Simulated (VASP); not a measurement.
Write the native input for VASP 6.6.1 that does the following.

- Task: single point
- Functional: PBE
- Potentials or basis: VASP PAW PBE potentials, release 64 (Sn_d, O, Mg)
- Cutoff: 520 eV
- k mesh: 1 × 1 × 1, shifted
- Occupations: fermi-dirac, width 0.01 eV
- Spin: no spin polarisation
- Dipole correction: no
- Further INCAR settings: ALGO = Normal; EDIFF = 1e-06; NBANDS = 112

The structure of MgSn7O15 (a cell with a defect) lies in POSCAR:

```
MgSn7O15
1.0
    4.8274600300      4.8274600300      0.0000000000
   -4.8274600300      4.8274600300      0.0000000000
    0.0000000000      0.0000000000      6.4759066800
Sn O Mg
7 15 1
Direct
   -0.0510553166      0.4866251580      0.2231582497
    0.5179545733      0.0041763163      0.2499115691
    0.0027569363      0.0001961694      0.0001854567
    0.5026473518      0.5035049456      0.0003826491
    0.0560746227      0.4874488831      0.7785907440
    0.4879988618      0.0037514552      0.7511993672
    0.0031391249     -0.0202305145      0.4999954694
   -0.0161981662      0.8016319091      0.2369856571
    0.5473410414      0.3167013275      0.2572163378
   -0.0126915603      0.1894702378      0.2540456621
    0.5287327050      0.6942862249      0.2517574883
    0.3091033361      0.0110656535      0.0139418315
    0.8070136212      0.4963140006     -0.0425370552
    0.1985890083      0.4880540668      0.0441508833
    0.6968136409      0.0065980867     -0.0128507102
    0.0261019251      0.8025661478      0.7633559661
    0.4662534720      0.3158474623      0.7434470937
    0.0148582276      0.1903815866      0.7467565916
    0.4697757176      0.6937442214      0.7490946426
    0.3070251210      0.0040388734      0.4879586992
    0.0034171179      0.5420494388      0.5006455714
    0.6988497013     -0.0072578540      0.5129518018
    0.5028913725      0.5091518075      0.5004466803
```

The input as run:

INCAR

```
  PREC = Accurate
  ENCUT = 520
  EDIFF = 1E-6
  ISMEAR = -1
  SIGMA = 0.01
  LREAL = F
  LASPH = T
  NELM = 120
  ALGO = Normal
  ISIF = 2
  LWAVE = F
  LCHARG = F
  GGA = PE
  NBANDS = 112
  GGA_COMPAT = F
```

KPOINTS

```
Automatic mesh
0
Gamma
  1 1 1
  0.25 0.25 0.25
```

Potentials or basis: VASP PAW PBE potentials, release 64 (Sn_d, O, Mg).

Command:

```bash
$ cat potpaw_PBE.64/Sn_d/POTCAR potpaw_PBE.64/O/POTCAR potpaw_PBE.64/Mg/POTCAR > POTCAR
$ mpirun -np 1 vasp_std > vasp.out
```

It gave:

```
Pressure               : 1.5 GPa
Largest force          : 0.067 eV/Å
Band gap on the k mesh : 2.45 eV
```

Caveat: spin-orbit coupling is left out, which moves the levels of the heavy elements.

Wall time 3.5 min on 1 thread of Intel Xeon 8259CL, on a shared host, peak memory 0.39 GiB.
